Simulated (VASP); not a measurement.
# B17N18 (a cell with a defect) in VASP: single point with PBE

Aim: the single point of B17N18 (a cell with a defect) with PBE.

All numbers are computed with VASP 6.6.1; they aren't measurements. Logs are shortened: lines on timing, memory, paths and dates and some standing lists are left out, and cuts for length are marked.

## 1. The cell of the first run

The cell holds a defect, 35 atoms: a = 7.465 Å, b = 7.465 Å, c = 6.495 Å, α = 90.00°, β = 90.00°, γ = 120.00°.

## 2. Single point, PBE

INCAR

```
PREC = Accurate
ENCUT = 520
EDIFF = 1E-6
ISMEAR = -1
SIGMA = 0.01
LREAL = Auto
LASPH = True
NELM = 120
ALGO = Normal
ISIF = 2
LWAVE = False
LCHARG = False
GGA = PE
NELECT = 144.0
NBANDS = 94
GGA_COMPAT = False
```

KPOINTS

```
Automatic mesh
0
Gamma
  2 2 2
  0.5 0.5 0.5
```

POSCAR

```
B17N18
1.0
    7.4650312800      0.0000000000      0.0000000000
   -3.7325156400      6.4649067300      0.0000000000
    0.0000000000      0.0000000000      6.4954828800
B N
17 18
Direct
    0.1506420000      0.3075348500      0.2764299600
    0.1870591100      0.0273794200      0.7123592600
    0.1519624600      0.6429395200      0.2679923500
    0.1828255900      0.3603828900      0.7201863600
    0.1551144600      0.9805624200      0.2919699800
    0.1832598100      0.6927195500      0.7510170400
    0.4478646200      0.3212716600      0.4757510300
    0.5143889200      0.0305452900      0.7078371300
    0.4883435300      0.6387846400      0.2851040800
    0.4910122100      0.9802329100      0.2669946500
    0.5103788400      0.6820127700      0.7121429800
    0.8126279500      0.3031893200      0.2719169900
    0.8450103100      0.0225617400      0.7416378400
    0.8135344800      0.6363049800      0.3013836600
    0.8467193000      0.3646271900      0.7715279400
    0.8192069300      0.9736232100      0.2572122700
    0.8476162100      0.6849358300      0.7698140900
    0.0694364900      0.1347047500      0.7343108500
    0.2549836600      0.2004128900      0.3299816600
    0.0740562000      0.4700987400      0.7625643500
    0.2635474700      0.5318873800      0.2623390500
    0.0753666600      0.8070834300      0.7551757000
    0.2636088200      0.8663578600      0.2697882800
    0.3995739700      0.1298165200      0.6480417200
    0.5991677600      0.1936133900      0.2935873300
    0.3917791300      0.4653800500      0.6572422900
    0.5967942800      0.5338486400      0.3426817900
    0.4054057600      0.8030574400      0.7369851300
    0.5968574300      0.8606073000      0.2500901000
    0.7366277800      0.1372382900      0.7404006000
    0.9299731200      0.1967036000      0.2453348800
    0.7442241000      0.4734480600      0.7991428300
    0.9298662000      0.5298328700      0.2871977500
    0.7347043400      0.7988329800      0.7408375100
    0.9297687200      0.8628713600      0.2733302500
```

Potentials or basis: VASP PAW PBE potentials, release 64 (B, N).

On the command line:

```
cat potpaw_PBE.64/B/POTCAR potpaw_PBE.64/N/POTCAR > POTCAR
mpirun -np 1 vasp_std > vasp.out
```

OUTCAR:

```text
PREC = Accurate
   ENCUT = 520
   EDIFF = 1E-6
   ISMEAR = -1
   LREAL = Auto
   LASPH = True
   NELM = 120
   ISIF = 2
   GGA = PE
   NELECT = 144.0

 ion  position               nearest neighbor table
   1  0.151  0.308  0.276-  19 1.41  31 1.44  21 1.45
   2  0.187  0.027  0.712-  24 1.44  22 1.45  18 1.46
   3  0.152  0.643  0.268-  21 1.44  33 1.44  23 1.44
   4  0.183  0.360  0.720-  26 1.41  20 1.44  18 1.46
   5  0.155  0.981  0.292-  19 1.44  23 1.45  35 1.46
   6  0.183  0.693  0.751-  22 1.44  28 1.44  20 1.44
   7  0.448  0.321  0.476-  19 1.58  27 1.65  24 1.71  26 1.78
   8  0.514  0.031  0.708-  24 1.44  30 1.45  28 1.48
   9  0.488  0.639  0.285-  27 1.43  29 1.45  21 1.46
  10  0.491  0.980  0.267-  25 1.39  29 1.46  23 1.47
  11  0.510  0.682  0.712-  26 1.45  34 1.46  28 1.47
  12  0.813  0.303  0.272-  25 1.39  31 1.46  33 1.47
  13  0.845  0.023  0.742-  30 1.44  34 1.45  18 1.45
[... 9 lines left out ...]
  23  0.264  0.866  0.270-   3 1.44   5 1.45  10 1.47
  24  0.400  0.130  0.648-   2 1.44   8 1.44   7 1.71
  25  0.599  0.194  0.294-  12 1.39  10 1.39
  26  0.392  0.465  0.657-   4 1.41  11 1.45   7 1.78
  27  0.597  0.534  0.343-  14 1.43   9 1.43   7 1.65
  28  0.405  0.803  0.737-   6 1.44  11 1.47   8 1.48
  29  0.597  0.861  0.250-  16 1.44   9 1.45  10 1.46
  30  0.737  0.137  0.740-  13 1.44   8 1.45  15 1.48
  31  0.930  0.197  0.245-   1 1.44  16 1.44  12 1.46
  32  0.744  0.473  0.799-  15 1.38  17 1.38
  33  0.930  0.530  0.287-   3 1.44  14 1.44  12 1.47
  34  0.735  0.799  0.741-  13 1.45  11 1.46  17 1.48
  35  0.930  0.863  0.273-  16 1.43   5 1.46  14 1.48

  LATTYP: Found a hexagonal cell.
 ALAT       =     7.4650312800
 C/A-ratio  =     0.8701213212

  Lattice vectors:

 A1 = (   7.4650312800,   0.0000000000,   0.0000000000)
 A2 = (  -3.7325156400,   6.4649067300,   0.0000000000)
 A3 = (   0.0000000000,   0.0000000000,   6.4954828800)

Analysis of symmetry for initial positions (statically):
=====================================================================
 Subroutine PRICEL returns:
 Original cell was already a primitive cell.

 Routine SETGRP: Setting up the symmetry group for a
 hexagonal supercell.

 Subroutine GETGRP returns: Found  1 space group operations
 (whereof  1 operations were pure point group operations)
 out of a pool of 24 trial point group operations.

The static configuration has the point symmetry C_1 .

Analysis of symmetry for dynamics (positions and initial velocities):
=====================================================================
 Subroutine PRICEL returns:
 Original cell was already a primitive cell.

 Routine SETGRP: Setting up the symmetry group for a
 hexagonal supercell.

 Subroutine GETGRP returns: Found  1 space group operations
 (whereof  1 operations were pure point group operations)
 out of a pool of 24 trial point group operations.

The dynamic configuration has the point symmetry C_1 .

 Subroutine INISYM returns: Found  1 space group operations
 (whereof  1 operations are pure point group operations),
 and found     1 'primitive' translations

----------------------------------------------------------------------------------------

                                     Primitive cell

  volume of cell :     313.4768

  direct lattice vectors                    reciprocal lattice vectors
     7.465031280  0.000000000  0.000000000     0.133957912  0.077340636  0.000000000
    -3.732515640  6.464906730  0.000000000     0.000000000  0.154681273  0.000000000
     0.000000000  0.000000000  6.495482880     0.000000000  0.000000000  0.153953142

  length of vectors
     7.465031280  7.465031281  6.495482880     0.154681273  0.154681273  0.153953142

  position of ions in fractional coordinates (direct lattice)
     0.150642000  0.307534850  0.276429960
     0.187059110  0.027379420  0.712359260
     0.151962460  0.642939520  0.267992350
     0.182825590  0.360382890  0.720186360
     0.155114460  0.980562420  0.291969980
     0.183259810  0.692719550  0.751017040
[... 27 lines left out ...]
     0.734704340  0.798832980  0.740837510
     0.929768720  0.862871360  0.273330250

  ion indices of the primitive-cell ions
   primitive index   ion index
                 1           1
                 2           2
                 3           3
                 4           4
                 5           5
                 6           6
[... 27 lines left out ...]
                34          34
                35          35

----------------------------------------------------------------------------------------

 KPOINTS: Automatic mesh

Automatic generation of k-mesh.
 Grid dimensions read from file:
 generate k-points for:    2    2    2

 Generating k-lattice:

  Cartesian coordinates                     Fractional coordinates (reciprocal lattice)
     0.066978956  0.038670318  0.000000000     0.500000000  0.000000000  0.000000000
     0.000000000  0.077340636  0.000000000     0.000000000  0.500000000  0.000000000
     0.000000000  0.000000000  0.076976571     0.000000000  0.000000000  0.500000000

  Length of vectors
     0.077340636  0.077340636  0.076976571

  Shift w.r.t. Gamma in fractional coordinates (k-lattice)
     0.500000000  0.500000000  0.500000000

 Subroutine IBZKPT returns following result:
 ===========================================

 Found     12 irreducible k-points:

 Following reciprocal coordinates:
            Coordinates               Weight
  0.250000  0.250000  0.250000      2.000000
 -0.250000  0.500000  0.250000      2.000000
  0.500000  0.250000  0.250000      2.000000
 -0.250000 -0.250000  0.250000      2.000000
  0.250000  0.500000  0.250000      2.000000
  0.500000 -0.250000  0.250000      2.000000
 -0.250000  0.250000  0.250000      2.000000
 -0.250000  0.000000  0.250000      2.000000
  0.000000 -0.250000  0.250000      2.000000
  0.250000 -0.250000  0.250000      2.000000
  0.250000  0.000000  0.250000      2.000000
  0.000000  0.250000  0.250000      2.000000
   k-points           NKPTS =     12   k-points in BZ     NKDIM =     12   number of bands    NBANDS=     94
   number of dos      NEDOS =    301   number of ions     NIONS =     35
   total plane-waves  NPLWV = 150528
   dimension x,y,z NGX =    56 NGY =   56 NGZ =   48
   dimension x,y,z NGXF=   112 NGYF=  112 NGZF=   96
   ions per type =              17  18
   NGX,Y,Z   is equivalent  to a cutoff of  12.47, 12.47, 12.29 a.u.
   NGXF,Y,Z  is equivalent  to a cutoff of  24.94, 24.94, 24.57 a.u.
 SYSTEM =  unknown system
   PREC   = accura    normal or accurate (medium, high low for compatibility)
   ISTART =      0    job   : 0-new  1-cont  2-samecut
   ICHARG =      2    charge: 1-file 2-atom 10-const
   ISPIN  =      1    spin polarized calculation?
   LNONCOLLINEAR =      F non collinear calculations
   LSORBIT =      F    spin-orbit coupling
   LASPH  =      T    aspherical Exc in radial PAW
   ENCUT  =  520.0 eV  38.22 Ry    6.18 a.u.  13.88 13.88 12.08*2*pi/ulx,y,z
   NELM   =    120;   NELMIN=  2; NELMDL= -5     # of ELM steps
   EDIFF  = 0.1E-05   stopping-criterion for ELM
   LREAL  =      T    real-space projection
   EDIFFG = 0.1E-04   stopping-criterion for IOM
   NSW    =      0    number of steps for IOM
   IBRION =     -1    ionic relax: 0-MD 1-quasi-New 2-CG
   NFREE  =      0    steps in history (QN), initial steepest desc. (CG)
   ISIF   =      2    stress and relaxation
   ISYM   =      2    0-nonsym 1-usesym 2-fastsym
   POTIM  = 0.5000    time-step for ionic-motion
   TEBEG  =    0.0;   TEEND  =   0.0 temperature during run
   PSTRESS=    0.0 pullay stress
   NELECT =     144.0000    total number of electrons
   NUPDOWN=      -1.0000    fix difference up-down
   EMIN   =  10.00;   EMAX   =-10.00  energy-range for DOS
   EFERMI =   0.00;   METHOD = LEGACY
   ISMEAR =    -1;   SIGMA  =   0.01  broadening in eV -4-tet -1-fermi 0-gaus
   EFERMI_NEDOS =   21; number of points for ismear=-14 and -15
   IALGO  =     38    algorithm
   IMIX   =      4    mixing-type and parameters
     AMIX     =   0.40;   BMIX     =  1.00
     AMIX_MAG =   1.60;   BMIX_MAG =  1.00
  volume/ion in A,a.u.               =       8.96        60.44
  Fermi-wavevector in a.u.,A,eV,Ry     =   1.263166  2.387038 21.709310  1.595589
  Thomas-Fermi vector in A             =   2.396537
   LORBIT       =      0    0 simple, 1 ext, 2 COOP (PROOUT), +10 PAW based schemes
   GGA     = PE    functional components
   LHFCALC =     F    Hartree Fock is set to
   AEXX    =    0.0000 exact exchange contribution
   IVDW    =     0    specifies the selected vdW correction
   LEPSILON=     F    determine dielectric tensor
   LRPA    =     F    only Hartree local field effects (RPA)
 non-spin polarized calculation
  energy-cutoff  :      520.00
  volume of cell :      313.48
 maximum number of plane-waves:      8452
   NGX = 27   NGY = 27   NGZ = 25

 number of electron     143.9999995 magnetization

 Free energy of the ion-electron system (eV)
  ---------------------------------------------------
  ext. energy  EPLUGINS =         0.00000000
  ---------------------------------------------------
  free energy    TOTEN  =      -286.19971380 eV

  energy without entropy =     -286.19971380  energy(sigma->0) =     -286.19971380

 E-fermi :   4.1208     XC(G=0): -10.3048

 val. band max:        3.8811530466   @ k =   0.0000  -0.2500   0.2500
 cond. band min:       6.3363132808   @ k =  -0.2500   0.2500   0.2500
 fundamental gap:      2.4551602342
 Fermi energy:         4.1207941077

 k-point     1 :       0.2500    0.2500    0.2500
  band No.  band energies     occupation
      1     -15.2212      2.00000
      2     -14.8093      2.00000
      3     -14.7085      2.00000
      4     -14.3375      2.00000
      5     -14.2983      2.00000
      6     -13.6643      2.00000
[... 76 lines left out ...]
     83       9.0733      0.00000
     84       9.2704      0.00000

 k-point     2 :      -0.2500    0.5000    0.2500
  band No.  band energies     occupation
      1     -15.2229      2.00000
      2     -14.8074      2.00000
      3     -14.6959      2.00000
      4     -14.4112      2.00000
      5     -14.2372      2.00000
      6     -13.6639      2.00000
[... 863 lines left out ...]
  band No.  band energies     occupation
      1     -15.4569      2.00000
      2     -14.9018      2.00000
      3     -14.4491      2.00000
      4     -14.0120      2.00000
      5     -13.9109      2.00000
      6     -13.6384      2.00000
[... 76 lines left out ...]
     83       9.0055      0.00000
     84       9.4216      0.00000
 [bands above 84 left out]

------------------------ aborting loop because EDIFF is reached ----------------------------------------

  FORCE on cell =-STRESS in cart. coord.  units (eV):
  Direction    XX          YY          ZZ          XY          YZ          ZX
  --------------------------------------------------------------------------------------
  -------------------------------------------------------------------------------------
  Total       38.0719832     25.4289557     28.3350710      0.6996218      0.0884265      0.3100968
  in kB      194.5856210    129.9672021    144.8203358      3.5757620      0.4519471      1.5849025
  external PRESSURE =     156.4577197 kB  Pullay stress =       0.0000000 kB

 VOLUME and BASIS-vectors are now :
 -----------------------------------------------------------------------------
  energy-cutoff  :      520.00
  volume of cell :      313.48
      direct lattice vectors                 reciprocal lattice vectors
     7.465031280  0.000000000  0.000000000     0.133957912  0.077340636  0.000000000
    -3.732515640  6.464906730  0.000000000     0.000000000  0.154681273  0.000000000
     0.000000000  0.000000000  6.495482880     0.000000000  0.000000000  0.153953142

 POSITION                                       TOTAL-FORCE (eV/Angst)
 -----------------------------------------------------------------------------------
     -0.02333      1.98818      1.79555        -0.141518      0.093554     -0.088156
      1.29421      0.17701      4.62712         0.039500     -0.018124      0.030260
     -1.26538      4.15654      1.74074        -0.227176      0.118760      0.002861
      0.01966      2.32984      4.67796         0.138527     -0.094366     -0.065223
     -2.50203      6.33924      1.89649        -0.147378      0.011859     -0.033329
     -1.21755      4.47837      4.87822         0.091553     -0.036294      0.029056
[... 27 lines left out ...]
      2.50293      5.16438      4.81210        -0.066001     -0.004169      0.016757
      3.72007      5.57838      1.77541         0.132413     -0.086405     -0.204750
 -----------------------------------------------------------------------------------
    total drift:                                0.001729     -0.001830     -0.000006

  FREE ENERGIE OF THE ION-ELECTRON SYSTEM (eV)
  ---------------------------------------------------
  free  energy   TOTEN  =      -286.1997137994 eV

  energy  without entropy=     -286.1997137994  energy(sigma->0) =     -286.19971380
```

It took 16 min on 1 thread of Oxide Virtual Turin-like, shared host; peak memory 0.45 GiB.

What came out:

```yaml
Free_energy: -286.1997 eV
Largest_force: 0.309 eV/Å
```

Forces in eV/Å, atoms in the order of the input:
```
B   -0.142  0.094 -0.088
B    0.040 -0.018  0.030
B   -0.227  0.119  0.003
B    0.139 -0.094 -0.065
B   -0.147  0.012 -0.033
B    0.092 -0.036  0.029
B   -0.079 -0.008 -0.085
B    0.021 -0.114  0.044
B   -0.107  0.105 -0.061
B   -0.279  0.133  0.002
B    0.191 -0.101 -0.032
B   -0.234  0.146  0.071
B    0.112 -0.029  0.071
B   -0.116  0.118 -0.040
B    0.134 -0.061  0.020
B   -0.136  0.090 -0.052
B   -0.018 -0.021  0.032
N   -0.039  0.005  0.032
N    0.084 -0.056  0.224
N   -0.206  0.072  0.049
N    0.144 -0.138  0.056
N    0.044  0.060  0.054
N    0.150 -0.091 -0.004
N   -0.014  0.068 -0.109
N    0.191 -0.119 -0.080
N   -0.088  0.096 -0.033
N    0.097 -0.080  0.206
N   -0.176  0.135 -0.039
N    0.234 -0.118  0.019
N   -0.099  0.106 -0.032
N    0.215 -0.158 -0.032
N   -0.028  0.035  0.059
N    0.181 -0.060 -0.028
N   -0.066 -0.004  0.017
N    0.132 -0.086 -0.205
```

Levels at points of the mesh, in eV from the Fermi level:
| k point | band 68 | band 69 | band 70 | band 71 | band 72 | band 73 | band 74 | band 75 | band 76 | band 77 |
| --- | --- | --- | --- | --- | --- | --- | --- | --- | --- | --- |
| (0.25, 0.25, 0.25) | -1.72 | -1.49 | -1.33 | -1.08 | -0.41 | 2.45 | 2.56 | 2.95 | 3.27 | 3.56 |

Caveat: the cell carries a net charge on a neutralising background, which shifts energy and pressure; the cell is charged against a uniform background, so pressure and absolute levels hang on convention.
